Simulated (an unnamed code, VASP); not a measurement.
# GaH3 in VASP and in the unnamed code

```
Ga H
1.0
     3.27021    0.00000    0.00000
     0.00000    3.27021    0.00000
     0.00000    0.00000    3.27021
Ga H
1 3
Cartesian
  0.0000 0.0000 0.0000
  0.0000 1.6351 1.6351
  1.6351 0.0000 1.6351
  1.6351 1.6351 0.0000
```

Alike in both runs: task relaxation of cell and atoms; functional PBE; k mesh 6 × 6 × 6; occupations gaussian, width 0.1 eV; no spin polarisation.

|  | VASP | unnamed code |
| --- | --- | --- |
| version | VASP 6.6.1 | unnamed code |
| potentials or method | VASP PAW PBE potentials, release 64 (Ga_d, H) | scalar-relativistic, plane waves, PAW |
| plane-wave cutoff (eV) | 600 | 420 |
| valence electrons in the cell | 16 | 16 |

```tsv
	VASP	unnamed code	unnamed code less VASP
gap on the k mesh at the Fermi level, each at its own relaxed structure (eV)	none	none	-
relaxed volume (Å³/atom)	6.89	6.91	+0.021
relaxed length of the cell vector where the two differ most in proportion (Å)	3.020	3.023	+0.0031
```

A gap of «none» marks a metal or a gap that the smearing closes.

Noted on VASP's run: the volume moved by over 15 %.

How long it took:

- unnamed code: 4.1 s of wall time on 1 thread of an Intel Xeon Platinum 8488C (Sapphire Rapids), started by `dft run input.yaml --threads 1 --pin off --max-ram 2560MiB --backend cpu --events-out ev --progress --plain --runs-dir out`.

Each run was timed once on a host shared with other jobs, which can slow it. The unnamed code's time covers its whole relaxation, of 5 steps. The unnamed code was a development build. These times show the scale of the cost.
